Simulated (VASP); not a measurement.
# LaN (P1) in VASP: single point with LDA

Aim: the single point of LaN with LDA.

Everything below comes from runs of VASP 6.6.1. Logs are shortened: lines on timing, memory, paths and dates and some standing lists are left out, and cuts for length are marked.

## 1. The cell of the first run

The typed cell holds 4 atoms: a = 4.136 Å, b = 4.136 Å, c = 5.923 Å, α = 90.00°, β = 90.00°, γ = 120.00°.

## 2. Single point, LDA

The input, INCAR:

```
SYSTEM = LaN
PREC = Accurate ; ENCUT = 520
EDIFF = 1E-7 ; ISMEAR = 0
SIGMA = 0.01 ; LREAL = .FALSE.
LASPH = .TRUE. ; NELM = 100
ALGO = Normal ; ISIF = 2
LWAVE = .FALSE. ; LCHARG = .FALSE.
NBANDS = 24
```

The input, KPOINTS:

```
Automatic mesh
0
G
  6 6 4
  0 0 0
```

The input, POSCAR:

```
LaN
1.0
    4.1362225300      0.0000000000      0.0000000000
   -2.0681112700      3.5820737900      0.0000000000
    0.0000000000      0.0000000000      5.9225931000
La N
2 2
Direct
    0.2973109246      0.6585843506      0.9884938858
    0.6371368098      0.3055528201      0.5070650991
    0.3642026128      0.6895193472      0.4029732742
    0.6794113582      0.3343687929      0.8984877792
```

Potentials or basis: VASP PAW LDA potentials, release 64 (La, N).

Started as:

```console
$ cat potpaw_LDA.64/La/POTCAR potpaw_LDA.64/N/POTCAR > POTCAR
$ mpirun -np 1 vasp_std > vasp.out
```

OUTCAR:

```text
SYSTEM = LaN
   PREC = Accurate
   ENCUT = 520
   EDIFF = 1E-7
   ISMEAR = 0
   LREAL = .FALSE.
   LASPH = .TRUE.
   NELM = 100
   ISIF = 2

 ion  position               nearest neighbor table
   1  0.297  0.659  0.988-   4 2.28   3 2.47   4 2.49   4 2.59   2 3.67
   2  0.637  0.306  0.507-   3 2.30   4 2.32   3 2.44   3 2.68   1 3.67
   3  0.364  0.690  0.403-   2 2.30   2 2.44   1 2.47   2 2.68
   4  0.679  0.334  0.898-   1 2.28   2 2.32   1 2.49   1 2.59

  LATTYP: Found a hexagonal cell.
 ALAT       =     4.1362225300
 C/A-ratio  =     1.4318845413

  Lattice vectors:

 A1 = (   4.1362225300,   0.0000000000,   0.0000000000)
 A2 = (  -2.0681112700,   3.5820737900,   0.0000000000)
 A3 = (   0.0000000000,   0.0000000000,   5.9225931000)

Analysis of symmetry for initial positions (statically):
=====================================================================
 Subroutine PRICEL returns:
 Original cell was already a primitive cell.

 Routine SETGRP: Setting up the symmetry group for a
 hexagonal supercell.

 Subroutine GETGRP returns: Found  1 space group operations
 (whereof  1 operations were pure point group operations)
 out of a pool of 24 trial point group operations.

The static configuration has the point symmetry C_1 .

Analysis of symmetry for dynamics (positions and initial velocities):
=====================================================================
 Subroutine PRICEL returns:
 Original cell was already a primitive cell.

 Routine SETGRP: Setting up the symmetry group for a
 hexagonal supercell.

 Subroutine GETGRP returns: Found  1 space group operations
 (whereof  1 operations were pure point group operations)
 out of a pool of 24 trial point group operations.

The dynamic configuration has the point symmetry C_1 .

 Subroutine INISYM returns: Found  1 space group operations
 (whereof  1 operations are pure point group operations),
 and found     1 'primitive' translations

----------------------------------------------------------------------------------------

                                     Primitive cell

  volume of cell :      87.7506

  direct lattice vectors                    reciprocal lattice vectors
     4.136222530  0.000000000  0.000000000     0.241766489  0.139583948  0.000000000
    -2.068111270  3.582073790  0.000000000     0.000000000  0.279167895  0.000000000
     0.000000000  0.000000000  5.922593100     0.000000000  0.000000000  0.168844961

  length of vectors
     4.136222530  4.136222535  5.922593100     0.279167895  0.279167895  0.168844961

  position of ions in fractional coordinates (direct lattice)
     0.297310925  0.658584351  0.988493886
     0.637136810  0.305552820  0.507065099
     0.364202613  0.689519347  0.402973274
     0.679411358  0.334368793  0.898487779

  ion indices of the primitive-cell ions
   primitive index   ion index
                 1           1
                 2           2
                 3           3
                 4           4

----------------------------------------------------------------------------------------

 KPOINTS: Automatic mesh

Automatic generation of k-mesh.
 Grid dimensions read from file:
 generate k-points for:    6    6    4

 Generating k-lattice:

  Cartesian coordinates                     Fractional coordinates (reciprocal lattice)
     0.040294415  0.023263991  0.000000000     0.166666667  0.000000000  0.000000000
     0.000000000  0.046527983  0.000000000     0.000000000  0.166666667  0.000000000
     0.000000000  0.000000000  0.042211240     0.000000000  0.000000000  0.250000000

  Length of vectors
     0.046527983  0.046527983  0.042211240

  Shift w.r.t. Gamma in fractional coordinates (k-lattice)
     0.000000000  0.000000000  0.000000000

 Subroutine IBZKPT returns following result:
 ===========================================

 Found     76 irreducible k-points:

 Following reciprocal coordinates:
            Coordinates               Weight
  0.000000  0.000000  0.000000      1.000000
  0.166667  0.000000  0.000000      2.000000
  0.000000  0.166667  0.000000      2.000000
 -0.166667  0.166667  0.000000      2.000000
  0.333333  0.000000  0.000000      2.000000
  0.000000  0.333333  0.000000      2.000000
[... 16 lines left out ...]
  0.000000  0.166667  0.250000      2.000000
 -0.166667  0.166667  0.250000      2.000000
 [... further k-points ...]
   k-points           NKPTS =     76   k-points in BZ     NKDIM =     76   number of bands    NBANDS=     24
   number of dos      NEDOS =    301   number of ions     NIONS =      4
   total plane-waves  NPLWV =  49152
   dimension x,y,z NGX =    32 NGY =   32 NGZ =   48
   dimension x,y,z NGXF=    64 NGYF=   64 NGZF=   96
   ions per type =               2   2
   NGX,Y,Z   is equivalent  to a cutoff of  12.86, 12.86, 13.47 a.u.
   NGXF,Y,Z  is equivalent  to a cutoff of  25.72, 25.72, 26.95 a.u.
 SYSTEM =  LaN
   PREC   = accura    normal or accurate (medium, high low for compatibility)
   ISTART =      0    job   : 0-new  1-cont  2-samecut
   ICHARG =      2    charge: 1-file 2-atom 10-const
   ISPIN  =      1    spin polarized calculation?
   LNONCOLLINEAR =      F non collinear calculations
   LSORBIT =      F    spin-orbit coupling
   LASPH  =      T    aspherical Exc in radial PAW
   ENCUT  =  520.0 eV  38.22 Ry    6.18 a.u.   7.69  7.69 11.01*2*pi/ulx,y,z
   NELM   =    100;   NELMIN=  2; NELMDL= -5     # of ELM steps
   EDIFF  = 0.1E-06   stopping-criterion for ELM
   LREAL  =      F    real-space projection
   EDIFFG = 0.1E-05   stopping-criterion for IOM
   NSW    =      0    number of steps for IOM
   IBRION =     -1    ionic relax: 0-MD 1-quasi-New 2-CG
   NFREE  =      0    steps in history (QN), initial steepest desc. (CG)
   ISIF   =      2    stress and relaxation
   ISYM   =      2    0-nonsym 1-usesym 2-fastsym
   POTIM  = 0.5000    time-step for ionic-motion
   TEBEG  =    0.0;   TEEND  =   0.0 temperature during run
   PSTRESS=    0.0 pullay stress
   NELECT =      32.0000    total number of electrons
   NUPDOWN=      -1.0000    fix difference up-down
   EMIN   =  10.00;   EMAX   =-10.00  energy-range for DOS
   EFERMI =   0.00;   METHOD = LEGACY
   ISMEAR =     0;   SIGMA  =   0.01  broadening in eV -4-tet -1-fermi 0-gaus
   EFERMI_NEDOS =   21; number of points for ismear=-14 and -15
   IALGO  =     38    algorithm
   IMIX   =      4    mixing-type and parameters
     AMIX     =   0.40;   BMIX     =  1.00
     AMIX_MAG =   1.60;   BMIX_MAG =  1.00
  volume/ion in A,a.u.               =      21.94       148.04
  Fermi-wavevector in a.u.,A,eV,Ry     =   1.169611  2.210244 18.612627  1.367990
  Thomas-Fermi vector in A             =   2.306081
   LORBIT       =      0    0 simple, 1 ext, 2 COOP (PROOUT), +10 PAW based schemes
   GGA     = CA    functional components
   LHFCALC =     F    Hartree Fock is set to
   AEXX    =    0.0000 exact exchange contribution
   IVDW    =     0    specifies the selected vdW correction
   LEPSILON=     F    determine dielectric tensor
   LRPA    =     F    only Hartree local field effects (RPA)
 non-spin polarized calculation
 Gauss-broadening in eV      SIGMA  =   0.01
  energy-cutoff  :      520.00
  volume of cell :       87.75
 maximum number of plane-waves:      2398
   NGX = 15   NGY = 15   NGZ = 23

 number of electron      32.0000000 magnetization

 Free energy of the ion-electron system (eV)
  ---------------------------------------------------
  ext. energy  EPLUGINS =         0.00000000
  ---------------------------------------------------
  free energy    TOTEN  =       -34.42390838 eV

  energy without entropy =      -34.42390838  energy(sigma->0) =      -34.42390838

 E-fermi :   6.1113     XC(G=0):  -9.9529

 val. band max:        6.0653440581   @ k =   0.3333   0.3333   0.0000
 cond. band min:       7.0550997011   @ k =   0.0000   0.0000   0.0000
 fundamental gap:      0.9897556431
 Fermi energy:         6.1113126498

 k-point     1 :       0.0000    0.0000    0.0000
  band No.  band energies     occupation
      1     -24.9765      2.00000
      2     -24.6110      2.00000
      3     -10.0488      2.00000
      4      -8.7920      2.00000
      5      -8.6472      2.00000
      6      -8.3432      2.00000
[... 16 lines left out ...]
     23       9.4465      0.00000
     24       9.6095      0.00000

 k-point     2 :       0.1667    0.0000    0.0000
  band No.  band energies     occupation
      1     -24.9526      2.00000
      2     -24.6049      2.00000
      3     -10.0357      2.00000
      4      -9.0861      2.00000
      5      -8.7442      2.00000
      6      -8.5936      2.00000
[... 16 lines left out ...]
     23       9.5785      0.00000
     24       9.6942      0.00000

 k-point     3 :       0.0000    0.1667    0.0000
  band No.  band energies     occupation
      1     -24.9530      2.00000
      2     -24.6035      2.00000
      3     -10.0262      2.00000
      4      -9.0197      2.00000
      5      -8.8328      2.00000
      6      -8.7098      2.00000
[... 16 lines left out ...]
     23       9.5531      0.00000
     24       9.6744      0.00000

 k-point     4 :      -0.1667    0.1667    0.0000
  band No.  band energies     occupation
      1     -24.9550      2.00000
      2     -24.6028      2.00000
      3     -10.0221      2.00000
      4      -8.9460      2.00000
      5      -8.8180      2.00000
      6      -8.7094      2.00000
[... 16 lines left out ...]
     23       9.5879      0.00000
     24       9.6867      0.00000

 k-point     5 :       0.3333    0.0000    0.0000
  band No.  band energies     occupation
      1     -24.9024      2.00000
      2     -24.5945      2.00000
      3     -10.1743      2.00000
      4      -9.3874      2.00000
      5      -9.0467      2.00000
      6      -8.8204      2.00000
[... 16 lines left out ...]
     23       9.6722      0.00000
     24       9.7388      0.00000

 k-point     6 :       0.0000    0.3333    0.0000
  band No.  band energies     occupation
      1     -24.9041      2.00000
      2     -24.5898      2.00000
      3     -10.0931      2.00000
      4      -9.5464      2.00000
      5      -9.1320      2.00000
      6      -8.8499      2.00000
[... 16 lines left out ...]
     23       9.6644      0.00000
     24       9.7105      0.00000
[... 379 lines left out ...]
 k-point    21 :       0.0000    0.0000    0.2500
  band No.  band energies     occupation
      1     -24.9602      2.00000
      2     -24.6290      2.00000
      3      -9.8702      2.00000
      4      -8.7747      2.00000
      5      -8.6797      2.00000
      6      -8.5584      2.00000
[... 16 lines left out ...]
     23       9.4820      0.00000
     24       9.7170      0.00000

 k-point    22 :       0.1667    0.0000    0.2500
  band No.  band energies     occupation
      1     -24.9384      2.00000
      2     -24.6204      2.00000
      3      -9.8676      2.00000
      4      -9.2238      2.00000
      5      -8.7934      2.00000
      6      -8.6473      2.00000
[... 16 lines left out ...]
     23       9.5870      0.00000
     24       9.8141      0.00000

 k-point    23 :       0.0000    0.1667    0.2500
  band No.  band energies     occupation
      1     -24.9394      2.00000
      2     -24.6184      2.00000
      3      -9.8768      2.00000
      4      -9.1884      2.00000
      5      -8.8876      2.00000
      6      -8.6916      2.00000
[... 16 lines left out ...]
     23       9.6080      0.00000
     24       9.7791      0.00000

 k-point    24 :      -0.1667    0.1667    0.2500
  band No.  band energies     occupation
      1     -24.9417      2.00000
      2     -24.6173      2.00000
      3      -9.9315      2.00000
      4      -9.0583      2.00000
      5      -8.7895      2.00000
      6      -8.7322      2.00000
[... 16 lines left out ...]
     23       9.5616      0.00000
     24       9.6990      0.00000

 [... further k-points ...]

------------------------ aborting loop because EDIFF is reached ----------------------------------------

  FORCE on cell =-STRESS in cart. coord.  units (eV):
  Direction    XX          YY          ZZ          XY          YZ          ZX
  --------------------------------------------------------------------------------------
  -------------------------------------------------------------------------------------
  Total       -2.3184098     -1.1850674     -0.6124417      0.3225840      0.5000242      0.5997900
  in kB      -42.3302145    -21.6373127    -11.1821415      5.8898345      9.1295896     10.9511437
  external PRESSURE =     -25.0498896 kB  Pullay stress =       0.0000000 kB

 VOLUME and BASIS-vectors are now :
 -----------------------------------------------------------------------------
  energy-cutoff  :      520.00
  volume of cell :       87.75
      direct lattice vectors                 reciprocal lattice vectors
     4.136222530  0.000000000  0.000000000     0.241766489  0.139583948  0.000000000
    -2.068111270  3.582073790  0.000000000     0.000000000  0.279167895  0.000000000
     0.000000000  0.000000000  5.922593100     0.000000000  0.000000000  0.168844961

 POSITION                                       TOTAL-FORCE (eV/Angst)
 -----------------------------------------------------------------------------------
     -0.13228      2.35910      5.85445         1.155918      0.294805      0.847461
      2.00342      1.09451      3.00314         0.407083      0.995263     -1.314698
      0.08042      2.46991      2.38665        -0.614680     -0.931763      0.010957
      2.11868      1.19773      5.32138        -0.948321     -0.358305      0.456280
 -----------------------------------------------------------------------------------
    total drift:                               -0.000228     -0.000313      0.000202

  FREE ENERGIE OF THE ION-ELECTRON SYSTEM (eV)
  ---------------------------------------------------
  free  energy   TOTEN  =       -34.4239083759 eV

  energy  without entropy=      -34.4239083759  energy(sigma->0) =      -34.42390838
```

Wall time 1.9 min (1 thread of Intel Xeon 6975P-C (Granite Rapids), shared host); peak memory 0.29 GiB.

Results:

```
Free energy            : -34.4239 eV
Pressure               : -2.5 GPa
Largest force          : 1.698 eV/Å
Band gap on the k mesh : 0.99 eV (least direct gap 1.41 eV)
```

Forces on the atoms (eV/Å):
```
La   1.156  0.295  0.847
La   0.407  0.995 -1.315
N   -0.615 -0.932  0.011
N   -0.948 -0.358  0.456
```

Stress tensor (GPa, compression positive):
```
-4.23  0.59  1.10
 0.59 -2.16  0.91
 1.10  0.91 -1.12
```

Levels at points of the mesh, in eV from the valence-band top:
| k point | band 13 | band 14 | band 15 | band 16 | band 17 | band 18 | band 19 | band 20 |
| --- | --- | --- | --- | --- | --- | --- | --- | --- |
| (0.00, 0.00, 0.00) | -1.75 | -1.55 | -1.38 | -0.42 | 0.99 | 2.64 | 2.82 | 3.01 |
| (0.50, 0.00, 0.00) | -1.56 | -0.91 | -0.53 | -0.22 | 1.77 | 2.12 | 2.94 | 3.03 |
| (0.00, 0.50, 0.00) | -1.53 | -0.83 | -0.46 | -0.34 | 1.73 | 2.16 | 2.89 | 3.06 |
| (0.50, 0.50, 0.00) | -1.58 | -0.92 | -0.46 | -0.29 | 1.60 | 2.55 | 2.90 | 3.03 |
| (0.00, 0.00, 0.50) | -2.07 | -1.95 | -1.70 | -1.58 | 2.07 | 2.28 | 3.12 | 3.21 |
| (0.50, 0.00, 0.50) | -1.24 | -1.17 | -0.83 | -0.64 | 1.77 | 2.78 | 3.17 | 3.25 |
| (0.00, 0.50, 0.50) | -1.21 | -1.10 | -0.80 | -0.75 | 1.97 | 2.50 | 3.15 | 3.34 |
| (0.50, 0.50, 0.50) | -1.27 | -1.09 | -0.95 | -0.77 | 2.27 | 2.66 | 3.16 | 3.30 |

Caveat: spin-orbit coupling is left out, which moves the levels of the heavy elements; forces of over 1 eV/Å act on the atoms, so gaps and moduli don't describe the material at rest. A k mesh can miss the band edges.
